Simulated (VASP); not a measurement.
# NaSnBr3 (Pm-3m) in VASP: notebook

Aim: see how the results for NaSnBr3 move with the level of theory and the settings. Levels: PBE, r2SCAN. Tasks: single point.

All numbers are computed with VASP 6.6.1; they aren't measurements. Logs are shortened: lines on timing, memory, paths and dates and some standing lists are left out, and cuts for length are marked.

## Step 1: The cell of the first run

It takes space group Pm-3m (No. 221, cubic). The conventional cell has a = 5.957 Å, b = 5.957 Å, c = 5.957 Å, α = 90.00°, β = 90.00°, γ = 90.00°. Within 5.5 Å of Na (site symmetry m-3m) lie 12 Br at 4.21 Å and 8 Sn at 5.16 Å. Sn (site symmetry m-3m) has 6 Br at 2.98 Å within 3.9 Å. Within 3.9 Å of Br (site symmetry 4/mmm) lie 2 Sn at 2.98 Å.

## Step 2: Single point, PBE (42.28 Å³/atom)

INCAR reads:

```
SYSTEM = NaSnBr3
PREC = Accurate ; ENCUT = 520
EDIFF = 1E-6 ; ISMEAR = 0
SIGMA = 0.01 ; LREAL = .False.
LASPH = .True. ; NELM = 80
ALGO = Normal ; ISIF = 2
LWAVE = .False. ; LCHARG = .False.
GGA = PE ; NBANDS = 29
```

KPOINTS reads:

```
Automatic mesh
0
Gamma
  4 4 4
  0 0 0
```

POSCAR reads:

```
NaSnBr3
1.0
    5.9573095363      0.0000000000      0.0000000000
    0.0000000000      5.9573095363      0.0000000000
    0.0000000000      0.0000000000      5.9573095363
Na Sn Br
1 1 3
Direct
    0.0000000000      0.0000000000      0.0000000000
    0.5000000000      0.5000000000      0.5000000000
    0.5000000000      0.5000000000      0.0000000000
    0.5000000000      0.0000000000      0.5000000000
    0.0000000000      0.5000000000      0.5000000000
```

Potentials or basis: VASP PAW PBE potentials, release 64 (Na_pv, Sn_d, Br).

Command:

```bash
cat potpaw_PBE.64/Na_pv/POTCAR potpaw_PBE.64/Sn_d/POTCAR potpaw_PBE.64/Br/POTCAR > POTCAR
mpirun -np 1 vasp_std > vasp.out
```

OUTCAR:

```text
SYSTEM = NaSnBr3
   PREC = Accurate
   ENCUT = 520
   EDIFF = 1E-6
   ISMEAR = 0
   LREAL = .False.
   LASPH = .True.
   NELM = 80
   ISIF = 2
   GGA = PE

 ion  position               nearest neighbor table
   1  0.000  0.000  0.000-
   2  0.500  0.500  0.500-   3 2.98   4 2.98   5 2.98   3 2.98   4 2.98   5 2.98
   3  0.500  0.500  0.000-   2 2.98   2 2.98
   4  0.500  0.000  0.500-   2 2.98   2 2.98
   5  0.000  0.500  0.500-   2 2.98   2 2.98

  LATTYP: Found a simple cubic cell.
 ALAT       =     5.9573095363

  Lattice vectors:

 A1 = (   5.9573095363,   0.0000000000,   0.0000000000)
 A2 = (   0.0000000000,   5.9573095363,   0.0000000000)
 A3 = (   0.0000000000,   0.0000000000,   5.9573095363)

Analysis of symmetry for initial positions (statically):
=====================================================================
 Subroutine PRICEL returns:
 Original cell was already a primitive cell.

 Routine SETGRP: Setting up the symmetry group for a
 simple cubic supercell.

 Subroutine GETGRP returns: Found 48 space group operations
 (whereof 48 operations were pure point group operations)
 out of a pool of 48 trial point group operations.

The static configuration has the point symmetry O_h .

Analysis of symmetry for dynamics (positions and initial velocities):
=====================================================================
 Subroutine PRICEL returns:
 Original cell was already a primitive cell.

 Routine SETGRP: Setting up the symmetry group for a
 simple cubic supercell.

 Subroutine GETGRP returns: Found 48 space group operations
 (whereof 48 operations were pure point group operations)
 out of a pool of 48 trial point group operations.

The dynamic configuration has the point symmetry O_h .

 Subroutine INISYM returns: Found 48 space group operations
 (whereof 48 operations are pure point group operations),
 and found     1 'primitive' translations

----------------------------------------------------------------------------------------

                                     Primitive cell

  volume of cell :     211.4222

  direct lattice vectors                    reciprocal lattice vectors
     5.957309536  0.000000000  0.000000000     0.167861011  0.000000000  0.000000000
     0.000000000  5.957309536  0.000000000     0.000000000  0.167861011  0.000000000
     0.000000000  0.000000000  5.957309536     0.000000000  0.000000000  0.167861011

  length of vectors
     5.957309536  5.957309536  5.957309536     0.167861011  0.167861011  0.167861011

  position of ions in fractional coordinates (direct lattice)
     0.000000000  0.000000000  0.000000000
     0.500000000  0.500000000  0.500000000
     0.500000000  0.500000000  0.000000000
     0.500000000  0.000000000  0.500000000
     0.000000000  0.500000000  0.500000000

  ion indices of the primitive-cell ions
   primitive index   ion index
                 1           1
                 2           2
                 3           3
                 4           4
                 5           5

----------------------------------------------------------------------------------------

 KPOINTS: Automatic mesh

Automatic generation of k-mesh.
 Grid dimensions read from file:
 generate k-points for:    4    4    4

 Generating k-lattice:

  Cartesian coordinates                     Fractional coordinates (reciprocal lattice)
     0.041965253  0.000000000  0.000000000     0.250000000  0.000000000  0.000000000
     0.000000000  0.041965253  0.000000000     0.000000000  0.250000000  0.000000000
     0.000000000  0.000000000  0.041965253     0.000000000  0.000000000  0.250000000

  Length of vectors
     0.041965253  0.041965253  0.041965253

  Shift w.r.t. Gamma in fractional coordinates (k-lattice)
     0.000000000  0.000000000  0.000000000

 Subroutine IBZKPT returns following result:
 ===========================================

 Found     10 irreducible k-points:

 Following reciprocal coordinates:
            Coordinates               Weight
  0.000000  0.000000  0.000000      1.000000
  0.250000  0.000000  0.000000      6.000000
  0.500000  0.000000  0.000000      3.000000
  0.250000  0.250000  0.000000     12.000000
  0.500000  0.250000  0.000000     12.000000
  0.500000  0.500000  0.000000      3.000000
  0.250000  0.250000  0.250000      8.000000
  0.500000  0.250000  0.250000     12.000000
  0.500000  0.500000  0.250000      6.000000
  0.500000  0.500000  0.500000      1.000000
   k-points           NKPTS =     10   k-points in BZ     NKDIM =     10   number of bands    NBANDS=     29
   number of dos      NEDOS =    301   number of ions     NIONS =      5
   total plane-waves  NPLWV = 110592
   dimension x,y,z NGX =    48 NGY =   48 NGZ =   48
   dimension x,y,z NGXF=    96 NGYF=   96 NGZF=   96
   ions per type =               1   1   3
   NGX,Y,Z   is equivalent  to a cutoff of  13.39, 13.39, 13.39 a.u.
   NGXF,Y,Z  is equivalent  to a cutoff of  26.79, 26.79, 26.79 a.u.
 SYSTEM =  NaSnBr3
   PREC   = accura    normal or accurate (medium, high low for compatibility)
   ISTART =      0    job   : 0-new  1-cont  2-samecut
   ICHARG =      2    charge: 1-file 2-atom 10-const
   ISPIN  =      1    spin polarized calculation?
   LNONCOLLINEAR =      F non collinear calculations
   LSORBIT =      F    spin-orbit coupling
   LASPH  =      T    aspherical Exc in radial PAW
   ENCUT  =  520.0 eV  38.22 Ry    6.18 a.u.  11.08 11.08 11.08*2*pi/ulx,y,z
   NELM   =     80;   NELMIN=  2; NELMDL= -5     # of ELM steps
   EDIFF  = 0.1E-05   stopping-criterion for ELM
   LREAL  =      F    real-space projection
   EDIFFG = 0.1E-04   stopping-criterion for IOM
   NSW    =      0    number of steps for IOM
   IBRION =     -1    ionic relax: 0-MD 1-quasi-New 2-CG
   NFREE  =      0    steps in history (QN), initial steepest desc. (CG)
   ISIF   =      2    stress and relaxation
   ISYM   =      2    0-nonsym 1-usesym 2-fastsym
   POTIM  = 0.5000    time-step for ionic-motion
   TEBEG  =    0.0;   TEEND  =   0.0 temperature during run
   PSTRESS=    0.0 pullay stress
   NELECT =      42.0000    total number of electrons
   NUPDOWN=      -1.0000    fix difference up-down
   EMIN   =  10.00;   EMAX   =-10.00  energy-range for DOS
   EFERMI =   0.00;   METHOD = LEGACY
   ISMEAR =     0;   SIGMA  =   0.01  broadening in eV -4-tet -1-fermi 0-gaus
   EFERMI_NEDOS =   21; number of points for ismear=-14 and -15
   IALGO  =     38    algorithm
   IMIX   =      4    mixing-type and parameters
     AMIX     =   0.40;   BMIX     =  1.00
     AMIX_MAG =   1.60;   BMIX_MAG =  1.00
  volume/ion in A,a.u.               =      42.28       285.35
  Fermi-wavevector in a.u.,A,eV,Ry     =   0.955230  1.805122 12.414820  0.912464
  Thomas-Fermi vector in A             =   2.084048
   LORBIT       =      0    0 simple, 1 ext, 2 COOP (PROOUT), +10 PAW based schemes
   GGA     = PE    functional components
   LHFCALC =     F    Hartree Fock is set to
   AEXX    =    0.0000 exact exchange contribution
   IVDW    =     0    specifies the selected vdW correction
   LEPSILON=     F    determine dielectric tensor
   LRPA    =     F    only Hartree local field effects (RPA)
 non-spin polarized calculation
 Gauss-broadening in eV      SIGMA  =   0.01
  energy-cutoff  :      520.00
  volume of cell :      211.42
 maximum number of plane-waves:      5716
 NGX is ok and might be reduce to    48

 number of electron      41.9999981 magnetization

 Free energy of the ion-electron system (eV)
  ---------------------------------------------------
  ext. energy  EPLUGINS =         0.00000000
  ---------------------------------------------------
  free energy    TOTEN  =       -14.65407079 eV

  energy without entropy =      -14.65407079  energy(sigma->0) =      -14.65407079

 E-fermi :   1.0185     XC(G=0):  -6.7439

 val. band max:        0.9206097589   @ k =   0.5000   0.5000   0.5000
 cond. band min:       1.7428038661   @ k =   0.5000   0.5000   0.5000
 fundamental gap:      0.8221941072
 Fermi energy:         1.0185349348

 k-point     1 :       0.0000    0.0000    0.0000
  band No.  band energies     occupation
      1     -25.2287      2.00000
      2     -25.2287      2.00000
      3     -25.2287      2.00000
      4     -21.0632      2.00000
      5     -21.0632      2.00000
      6     -21.0466      2.00000
[... 21 lines left out ...]
     28       6.2044      0.00000
     29       6.2044      0.00000

 k-point     2 :       0.2500    0.0000    0.0000
  band No.  band energies     occupation
      1     -25.2287      2.00000
      2     -25.2287      2.00000
      3     -25.2287      2.00000
      4     -21.0632      2.00000
      5     -21.0612      2.00000
      6     -21.0467      2.00000
[... 21 lines left out ...]
     28       6.2276      0.00000
     29       6.3728      0.00000

 k-point     3 :       0.5000    0.0000    0.0000
  band No.  band energies     occupation
      1     -25.2287      2.00000
      2     -25.2287      2.00000
      3     -25.2287      2.00000
      4     -21.0632      2.00000
      5     -21.0592      2.00000
      6     -21.0468      2.00000
[... 21 lines left out ...]
     28       6.0578      0.00000
     29       6.6134      0.00000

 k-point     4 :       0.2500    0.2500    0.0000
  band No.  band energies     occupation
      1     -25.2287      2.00000
      2     -25.2287      2.00000
      3     -25.2287      2.00000
      4     -21.0622      2.00000
      5     -21.0602      2.00000
      6     -21.0468      2.00000
[... 149 lines left out ...]
     28       6.2231      0.00000
     29       7.6660      0.00000

 k-point     9 :       0.5000    0.5000    0.2500
  band No.  band energies     occupation
      1     -25.2287      2.00000
      2     -25.2287      2.00000
      3     -25.2287      2.00000
      4     -21.0592      2.00000
      5     -21.0572      2.00000
      6     -21.0469      2.00000
[... 21 lines left out ...]
     28       6.0386      0.00000
     29       7.5558      0.00000

 k-point    10 :       0.5000    0.5000    0.5000
  band No.  band energies     occupation
      1     -25.2287      2.00000
      2     -25.2287      2.00000
      3     -25.2287      2.00000
      4     -21.0572      2.00000
      5     -21.0572      2.00000
      6     -21.0469      2.00000
[... 21 lines left out ...]
     28       6.3507      0.00000
     29       7.3061      0.00000

------------------------ aborting loop because EDIFF is reached ----------------------------------------

  FORCE on cell =-STRESS in cart. coord.  units (eV):
  Direction    XX          YY          ZZ          XY          YZ          ZX
  --------------------------------------------------------------------------------------
  -------------------------------------------------------------------------------------
  Total       -1.2881486     -1.2881486     -1.2881486     -0.0000000      0.0000000     -0.0000000
  in kB       -9.7617130     -9.7617130     -9.7617130     -0.0000000      0.0000000     -0.0000000
  external PRESSURE =      -9.7617130 kB  Pullay stress =       0.0000000 kB

 VOLUME and BASIS-vectors are now :
 -----------------------------------------------------------------------------
  energy-cutoff  :      520.00
  volume of cell :      211.42
      direct lattice vectors                 reciprocal lattice vectors
     5.957309536  0.000000000  0.000000000     0.167861011  0.000000000  0.000000000
     0.000000000  5.957309536  0.000000000     0.000000000  0.167861011  0.000000000
     0.000000000  0.000000000  5.957309536     0.000000000  0.000000000  0.167861011

 POSITION                                       TOTAL-FORCE (eV/Angst)
 -----------------------------------------------------------------------------------
      0.00000      0.00000      0.00000         0.000000      0.000000      0.000000
      2.97865      2.97865      2.97865         0.000000      0.000000      0.000000
      2.97865      2.97865      0.00000         0.000000      0.000000      0.000000
      2.97865      0.00000      2.97865         0.000000      0.000000      0.000000
      0.00000      2.97865      2.97865         0.000000      0.000000      0.000000
 -----------------------------------------------------------------------------------
    total drift:                                0.000000     -0.000000     -0.000000

  FREE ENERGIE OF THE ION-ELECTRON SYSTEM (eV)
  ---------------------------------------------------
  free  energy   TOTEN  =       -14.6540707917 eV

  energy  without entropy=      -14.6540707917  energy(sigma->0) =      -14.65407079
```

Run time: 90 s. Hardware: 1 thread of Intel Xeon 8481C, shared host; peak memory 0.34 GiB.

Results:

```yaml
Free_energy: -14.6541 eV
Pressure: -1.0 GPa
Band_gap_on_the_k_mesh: 0.82 eV
```

Caveat: spin-orbit coupling is left out, which moves the levels of the heavy elements.

[end of part 1 of 2]
